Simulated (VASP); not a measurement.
# C (Cmme) in VASP: a series of runs

Runs on C. Level: LDA. Tasks: single point.

Everything below comes from runs of VASP 6.6.1. Logs are shortened: lines on timing, memory, paths and dates and some standing lists are left out, and cuts for length are marked.

## (1) The cell of the first run

It takes space group Cmme (No. 67, orthorhombic). Conventional cell: a = 2.456 Å, b = 4.254 Å, c = 7.173 Å, α = 90.00°, β = 90.00°, γ = 90.00°. C (site symmetry m) has 3 C at 1.42 Å within 1.9 Å.

## (2) Single point, LDA

Contents of INCAR:

```
ALGO = Normal
EDIFF = 1E-6
ENCUT = 600
GGA = CA
GGA_COMPAT = F
ISIF = 2
ISMEAR = 0
LASPH = T
LCHARG = F
LREAL = F
LWAVE = F
NBANDS = 16
NELM = 120
PREC = Accurate
SIGMA = 0.1
```

Contents of KPOINTS:

```
k-points
0
Gamma
  1 1 1
```

Contents of POSCAR:

```
C
1.0
    1.2280479700     -2.1270618200      0.0000000000
    1.2280479700      2.1270618200      0.0000000000
    0.0000000000      0.0000000000      7.1732677600
C
4
Direct
    0.0833794600      0.9166205400      0.7531376000
    0.5833794600      0.4166205400      0.2468624000
    0.9166205400      0.0833794600      0.2468624000
    0.4166205400      0.5833794600      0.7531376000
```

Potentials or basis: VASP PAW LDA potentials, release 64 (C).

Command:

```console
$ cat potpaw_LDA.64/C/POTCAR > POTCAR
$ mpirun -np 1 vasp_gam > vasp.out
```

OUTCAR:

```text
EDIFF = 1E-6
   ENCUT = 600
   GGA = CA
   ISIF = 2
   ISMEAR = 0
   LASPH = T
   LREAL = F
   NELM = 120
   PREC = Accurate

 ion  position               nearest neighbor table
   1  0.083  0.917  0.753-   4 1.42   4 1.42   4 1.42
   2  0.583  0.417  0.247-   3 1.42   3 1.42   3 1.42
   3  0.917  0.083  0.247-   2 1.42   2 1.42   2 1.42
   4  0.417  0.583  0.753-   1 1.42   1 1.42   1 1.42

  LATTYP: Found a hexagonal cell.
 ALAT       =     2.4561135566
 C/A-ratio  =     2.9205765918

  Lattice vectors:

 A1 = (   1.2280479700,  -2.1270618200,   0.0000000000)
 A2 = (   1.2280479700,   2.1270618200,   0.0000000000)
 A3 = (   0.0000000000,   0.0000000000,   7.1732677600)

Analysis of symmetry for initial positions (statically):
=====================================================================
 Subroutine PRICEL returns:
 Original cell was already a primitive cell.

 Routine SETGRP: Setting up the symmetry group for a
 hexagonal supercell.

 Subroutine GETGRP returns: Found  8 space group operations
 (whereof  4 operations were pure point group operations)
 out of a pool of 24 trial point group operations.

The static configuration has the point symmetry C_2h.
 The point group associated with its full space group is D_2h.

Analysis of symmetry for dynamics (positions and initial velocities):
=====================================================================
 Subroutine PRICEL returns:
 Original cell was already a primitive cell.

 Routine SETGRP: Setting up the symmetry group for a
 hexagonal supercell.

 Subroutine GETGRP returns: Found  8 space group operations
 (whereof  4 operations were pure point group operations)
 out of a pool of 24 trial point group operations.

The dynamic configuration has the point symmetry C_2h.
 The point group associated with its full space group is D_2h.

 Subroutine INISYM returns: Found  8 space group operations
 (whereof  4 operations are pure point group operations),
 and found     1 'primitive' translations

----------------------------------------------------------------------------------------

                                     Primitive cell

  volume of cell :      37.4751

  direct lattice vectors                    reciprocal lattice vectors
     1.228047970 -2.127061820  0.000000000     0.407150219 -0.235066041  0.000000000
     1.228047970  2.127061820  0.000000000     0.407150219  0.235066041  0.000000000
     0.000000000  0.000000000  7.173267760     0.000000000  0.000000000  0.139406479

  length of vectors
     2.456113557  2.456113557  7.173267760     0.470135453  0.470135453  0.139406479

  position of ions in fractional coordinates (direct lattice)
     0.083379460  0.916620540  0.753137600
     0.583379460  0.416620540  0.246862400
     0.916620540  0.083379460  0.246862400
     0.416620540  0.583379460  0.753137600

  ion indices of the primitive-cell ions
   primitive index   ion index
                 1           1
                 2           2
                 3           3
                 4           4

----------------------------------------------------------------------------------------

 KPOINTS: k-points

Automatic generation of k-mesh.
 Grid dimensions read from file:
 generate k-points for:    1    1    1

 Generating k-lattice:

  Cartesian coordinates                     Fractional coordinates (reciprocal lattice)
     0.407150219 -0.235066041  0.000000000     1.000000000 -0.000000000  0.000000000
     0.407150219  0.235066041  0.000000000    -0.000000000  1.000000000  0.000000000
     0.000000000  0.000000000  0.139406479     0.000000000  0.000000000  1.000000000

  Length of vectors
     0.470135453  0.470135453  0.139406479

  Shift w.r.t. Gamma in fractional coordinates (k-lattice)
     0.000000000  0.000000000  0.000000000

 Subroutine IBZKPT returns following result:
 ===========================================

 Found      1 irreducible k-points:

 Following reciprocal coordinates:
            Coordinates               Weight
  0.000000  0.000000  0.000000      1.000000
   k-points           NKPTS =      1   k-points in BZ     NKDIM =      1   number of bands    NBANDS=     16
   number of dos      NEDOS =    301   number of ions     NIONS =      4
   total plane-waves  NPLWV =  24000
   dimension x,y,z NGX =    20 NGY =   20 NGZ =   60
   dimension x,y,z NGXF=    40 NGYF=   40 NGZF=  120
   ions per type =               4
   NGX,Y,Z   is equivalent  to a cutoff of  13.54, 13.54, 13.91 a.u.
   NGXF,Y,Z  is equivalent  to a cutoff of  27.07, 27.07, 27.81 a.u.
 SYSTEM =  unknown system
   PREC   = accura    normal or accurate (medium, high low for compatibility)
   ISTART =      0    job   : 0-new  1-cont  2-samecut
   ICHARG =      2    charge: 1-file 2-atom 10-const
   ISPIN  =      1    spin polarized calculation?
   LNONCOLLINEAR =      F non collinear calculations
   LSORBIT =      F    spin-orbit coupling
   LASPH  =      T    aspherical Exc in radial PAW
   ENCUT  =  600.0 eV  44.10 Ry    6.64 a.u.   4.91  4.91 14.33*2*pi/ulx,y,z
   NELM   =    120;   NELMIN=  2; NELMDL= -5     # of ELM steps
   EDIFF  = 0.1E-05   stopping-criterion for ELM
   LREAL  =      F    real-space projection
   EDIFFG = 0.1E-04   stopping-criterion for IOM
   NSW    =      0    number of steps for IOM
   IBRION =     -1    ionic relax: 0-MD 1-quasi-New 2-CG
   NFREE  =      0    steps in history (QN), initial steepest desc. (CG)
   ISIF   =      2    stress and relaxation
   ISYM   =      2    0-nonsym 1-usesym 2-fastsym
   POTIM  = 0.5000    time-step for ionic-motion
   TEBEG  =    0.0;   TEEND  =   0.0 temperature during run
   PSTRESS=    0.0 pullay stress
   NELECT =      16.0000    total number of electrons
   NUPDOWN=      -1.0000    fix difference up-down
   EMIN   =  10.00;   EMAX   =-10.00  energy-range for DOS
   EFERMI =   0.00;   METHOD = LEGACY
   ISMEAR =     0;   SIGMA  =   0.10  broadening in eV -4-tet -1-fermi 0-gaus
   EFERMI_NEDOS =   21; number of points for ismear=-14 and -15
   IALGO  =     38    algorithm
   IMIX   =      4    mixing-type and parameters
     AMIX     =   0.40;   BMIX     =  1.00
     AMIX_MAG =   1.60;   BMIX_MAG =  1.00
  volume/ion in A,a.u.               =       9.37        63.22
  Fermi-wavevector in a.u.,A,eV,Ry     =   1.232728  2.329519 20.675669  1.519619
  Thomas-Fermi vector in A             =   2.367487
   LORBIT       =      0    0 simple, 1 ext, 2 COOP (PROOUT), +10 PAW based schemes
   GGA     = CA    functional components
   LHFCALC =     F    Hartree Fock is set to
   AEXX    =    0.0000 exact exchange contribution
   IVDW    =     0    specifies the selected vdW correction
   LEPSILON=     F    determine dielectric tensor
   LRPA    =     F    only Hartree local field effects (RPA)
 non-spin polarized calculation
 Gauss-broadening in eV      SIGMA  =   0.10
  energy-cutoff  :      600.00
  volume of cell :       37.48
 maximum number of plane-waves:       621
 NGX is ok and might be reduce to    18

 number of electron      15.9999997 magnetization

 Free energy of the ion-electron system (eV)
  ---------------------------------------------------
  ext. energy  EPLUGINS =         0.00000000
  ---------------------------------------------------
  free energy    TOTEN  =       -26.81064294 eV

  energy without entropy =      -26.81064294  energy(sigma->0) =      -26.81064294

 E-fermi :   2.4320     XC(G=0): -10.3338

 val. band max:        1.9027510532   @ k =   0.0000   0.0000   0.0000
 cond. band min:       7.3147311200   @ k =   0.0000   0.0000   0.0000
 fundamental gap:      5.4119800668
 Fermi energy:         2.4320384322

 k-point     1 :       0.0000    0.0000    0.0000
  band No.  band energies     occupation
      1     -14.9850      2.00000
      2     -14.7777      2.00000
      3      -4.1905      2.00000
      4      -2.6356      2.00000
      5       1.8778      2.00000
      6       1.8828      2.00000
[... 8 lines left out ...]
     15      16.0899      0.00000
     16      16.1783      0.00000

------------------------ aborting loop because EDIFF is reached ----------------------------------------

  FORCE on cell =-STRESS in cart. coord.  units (eV):
  Direction    XX          YY          ZZ          XY          YZ          ZX
  --------------------------------------------------------------------------------------
  -------------------------------------------------------------------------------------
  Total        6.4507608      6.4912324      1.6853400      0.0000000      0.0000000      0.0000000
  in kB      275.7903319    277.5206204     72.0535912      0.0000000      0.0000000      0.0000000
  external PRESSURE =     208.4548478 kB  Pullay stress =       0.0000000 kB

 VOLUME and BASIS-vectors are now :
 -----------------------------------------------------------------------------
  energy-cutoff  :      600.00
  volume of cell :       37.48
      direct lattice vectors                 reciprocal lattice vectors
     1.228047970 -2.127061820  0.000000000     0.407150219 -0.235066041  0.000000000
     1.228047970  2.127061820  0.000000000     0.407150219  0.235066041  0.000000000
     0.000000000  0.000000000  7.173267760     0.000000000  0.000000000  0.139406479

 POSITION                                       TOTAL-FORCE (eV/Angst)
 -----------------------------------------------------------------------------------
      1.22805      1.77236      5.40246         0.000000      0.039379     -0.019622
      1.22805     -0.35471      1.77081         0.000000      0.039379      0.019622
      1.22805     -1.77236      1.77081         0.000000     -0.039379      0.019622
      1.22805      0.35471      5.40246         0.000000     -0.039379     -0.019622
 -----------------------------------------------------------------------------------
    total drift:                                0.000000      0.000000      0.000000

  FREE ENERGIE OF THE ION-ELECTRON SYSTEM (eV)
  ---------------------------------------------------
  free  energy   TOTEN  =       -26.8106429382 eV

  energy  without entropy=      -26.8106429382  energy(sigma->0) =      -26.81064294
```

It took 3.1 s on 1 thread of Intel Xeon Platinum 8488C (Sapphire Rapids), shared host; peak memory 0.12 GiB.

Results:

```yaml
Free_energy: -26.8106 eV
Pressure: 20.8 GPa
Largest_force: 0.044 eV/Å
```

Forces on the atoms (eV/Å):
```
C    0.000  0.039 -0.020
C    0.000  0.039  0.020
C    0.000 -0.039  0.020
C    0.000 -0.039 -0.020
```

Caveat: the k points lie up to 2.95 Å⁻¹ apart, too coarse for converged energies, forces and pressures.

## (3) Single point, LDA

Contents of INCAR:

```
ALGO = Normal
EDIFF = 1E-6
ENCUT = 600
GGA = CA
GGA_COMPAT = False
ISIF = 2
ISMEAR = 0
LASPH = True
LCHARG = True
LELF = True
LREAL = False
LVHAR = True
LWAVE = False
NBANDS = 16
NELM = 120
PREC = Accurate
SIGMA = 0.1
```

Contents of KPOINTS:

```
k-points
0
Gamma
  3 3 1
```

POSCAR is that of step 2.

Potentials or basis: VASP PAW LDA potentials, release 64 (C).

Command:

```console
$ cat potpaw_LDA.64/C/POTCAR > POTCAR
$ mpirun -np 1 vasp_std > vasp.out
```

Wall time 4 s (1 thread of Intel Xeon Platinum 8488C (Sapphire Rapids), shared host); peak memory 0.13 GiB.

The run converged. Its results:

```yaml
Free_energy: -39.4909 eV
Pressure: -1.9 GPa
Largest_force: 0.094 eV/Å
```

Forces in eV/Å, atoms in the order of the input:
```
C    0.000  0.093  0.011
C    0.000  0.093 -0.011
C    0.000 -0.093 -0.011
C    0.000 -0.093  0.011
```

Stress tensor (GPa, compression positive):
```
 1.20  0.00  0.00
 0.00 -2.00  0.00
 0.00  0.00 -4.91
```

Caveat: the k points lie up to 0.98 Å⁻¹ apart, too coarse for converged energies, forces and pressures.

## (4) Single point, LDA

Contents of INCAR:

```
SYSTEM = C
ALGO = Normal
EDIFF = 1E-6
ENCUT = 600
GGA = CA
GGA_COMPAT = .False.
ISIF = 2
ISMEAR = 0
LASPH = .True.
LCHARG = .False.
LREAL = .False.
LWAVE = .False.
NBANDS = 16
NELM = 120
PREC = Accurate
SIGMA = 0.1
```

Contents of KPOINTS:

```
k-points
0
Gamma
  6 6 1
  0 0 0
```

POSCAR is that of step 3.

Command:

```console
$ cat potpaw_LDA.64/C/POTCAR > POTCAR
$ mpirun -np 1 vasp_std > vasp.out
```

It took 4.8 s on 1 thread of Intel Xeon Platinum 8488C (Sapphire Rapids), shared host; peak memory 0.13 GiB.

It converged, with:

| Quantity | Value |
| --- | --- |
| Free energy | -40.3179 eV |
| Pressure | -3.0 GPa |
| Largest force | 0.037 eV/Å |

Forces on the atoms (eV/Å):
```
C    0.000  0.037  0.000
C    0.000  0.037  0.000
C    0.000 -0.037  0.000
C    0.000 -0.037  0.000
```

Stress tensor (GPa, compression positive):
```
-3.78  0.00  0.00
 0.00 -4.86  0.00
 0.00  0.00 -0.38
```

Caveat: the k points lie up to 0.88 Å⁻¹ apart, too coarse for converged energies, forces and pressures.

## (5) Single point, LDA

Contents of INCAR:

```
ALGO = Normal
EDIFF = 1E-6
ENCUT = 600
GGA_COMPAT = False
ISIF = 2
ISMEAR = 0
LASPH = True
LCHARG = False
LREAL = False
LWAVE = False
NBANDS = 16
NELM = 120
PREC = Accurate
SIGMA = 0.1
```

Contents of KPOINTS:

```
Automatic mesh
0
Gamma
  6 6 1
  0.5 0.5 0
```

POSCAR is that of step 4.

Command:

```console
$ cat potpaw_LDA.64/C/POTCAR > POTCAR
$ mpirun -np 1 vasp_std > vasp.out
```

It took 11 s on 1 thread of Intel Xeon Platinum 8488C (Sapphire Rapids), shared host; peak memory 0.14 GiB.

The run converged. Its results:

```
Free energy   : -40.3905 eV
Pressure      : -3.0 GPa
Largest force : 0.018 eV/Å
```

Forces in eV/Å, atoms in the order of the input:
```
C    0.000  0.018 -0.003
C    0.000  0.018  0.003
C    0.000 -0.018  0.003
C    0.000 -0.018 -0.003
```

Stress tensor (GPa, compression positive):
```
-4.84  0.00  0.00
 0.00 -5.30  0.00
 0.00  0.00  1.00
```

Caveat: the k points lie up to 0.88 Å⁻¹ apart, too coarse for converged energies, forces and pressures.

## (6) Single point, LDA

Contents of INCAR:

```
ALGO = Normal
EDIFF = 1E-6
ENCUT = 600
GGA_COMPAT = F
ISIF = 2
ISMEAR = 0
LASPH = T
LCHARG = F
LREAL = F
LWAVE = F
NBANDS = 16
NELM = 120
PREC = Accurate
SIGMA = 0.1
```

Contents of KPOINTS:

```
k-points
0
Gamma
  6 6 2
```

POSCAR is that of step 5.

Potentials or basis: VASP PAW LDA potentials, release 64 (C).

Command:

```console
$ cat potpaw_LDA.64/C/POTCAR > POTCAR
$ mpirun -np 1 vasp_std > vasp.out
```

It took 8.5 s on 1 thread of Intel Xeon Platinum 8488C (Sapphire Rapids), shared host; peak memory 0.14 GiB.

It converged, with:

```yaml
Free_energy: -40.3621 eV
Pressure: -3.4 GPa
Largest_force: 0.029 eV/Å
```

Forces on the atoms (eV/Å):
```
C    0.000  0.028  0.007
C    0.000  0.028 -0.007
C    0.000 -0.028 -0.007
C    0.000 -0.028  0.007
```

Stress tensor (GPa, compression positive):
```
-3.87  0.00  0.00
 0.00 -4.40  0.00
 0.00  0.00 -2.06
```

Caveat: the k points lie up to 0.49 Å⁻¹ apart.

## (7) Overview

| k mesh | pressure (GPa) | largest force (eV/Å) |
| --- | --- | --- |
| 1 × 1 × 1 | 20.8 | 0.04 |
| 3 × 3 × 1 | -1.9 | 0.09 |
| 6 × 6 × 1 | -3.0 | 0.04 |
| 6 × 6 × 1, shifted | -3.0 | 0.02 |
| 6 × 6 × 2 | -3.4 | 0.03 |

Alike in all rows: task single point; level LDA; potentials or basis VASP PAW LDA potentials, release 64 (C); no spin polarisation; cell as given; cutoff (eV) 600; smearing gaussian 0.1 eV.

Caveats: all runs use coarse meshes.

Absolute energies hang on the potentials; compare differences alone.
